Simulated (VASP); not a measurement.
Sc:

```
Sc
1.0
     3.31000    0.00000    0.00000
    -1.65500    2.86654    0.00000
     0.00000    0.00000    5.27614
Sc
2
Cartesian
  0.0000 1.9110 3.9571
  1.6550 0.9555 1.3190
```

```yaml
Program: VASP 6.6.1
Task: relaxation of cell and atoms
Functional: PBE
Potentials_or_basis: VASP PAW PBE potentials, release 64 (Sc_sv)
Cutoff: 500 eV
k_mesh: 8 × 8 × 4
Occupations: gaussian, width 0.05 eV
Spin: no spin polarisation
```

At the start: pressure -0.9 GPa; volume 25.03 Å³/atom.

Q: Where does the relaxation end?

A: Over 4 steps the energy falls by 3.6 meV/atom and the volume is 24.61 Å³/atom (-1.7 %); space group P6_3/mmc (No. 194, to 0.1 Å) before and after.

Step by step:
```csv
step,energy change (eV),largest force (eV/Å),pressure (GPa),volume (Å³)
1,0.0000,0.0000,-0.88,50.06
2,-0.0064,0.0000,0.19,49.07
3,-0.0065,0.0000,0.30,48.97
4,-0.0072,0.0000,0.00,49.21
```

Final structure:
```cif
data_structure
_symmetry_space_group_name_H-M 'P 1'
_symmetry_Int_Tables_number 1
_cell_length_a 3.3163
_cell_length_b 3.3163
_cell_length_c 5.1669
_cell_angle_alpha 90.000
_cell_angle_beta 90.000
_cell_angle_gamma 120.000
_cell_volume 49.21
loop_
_atom_site_label
_atom_site_type_symbol
_atom_site_fract_x
_atom_site_fract_y
_atom_site_fract_z
_atom_site_occupancy
Sc1 Sc 0.33333 0.66667 0.75000 1
Sc2 Sc 0.66667 0.33333 0.25000 1
```

The PBE cell relaxation behind this (2 atoms in its input) took 1.8 min of wall time on one MPI rank of Intel Xeon 8481C. Launch command: `mpirun -np 1 vasp_std > vasp.out`. The host was shared with other jobs.
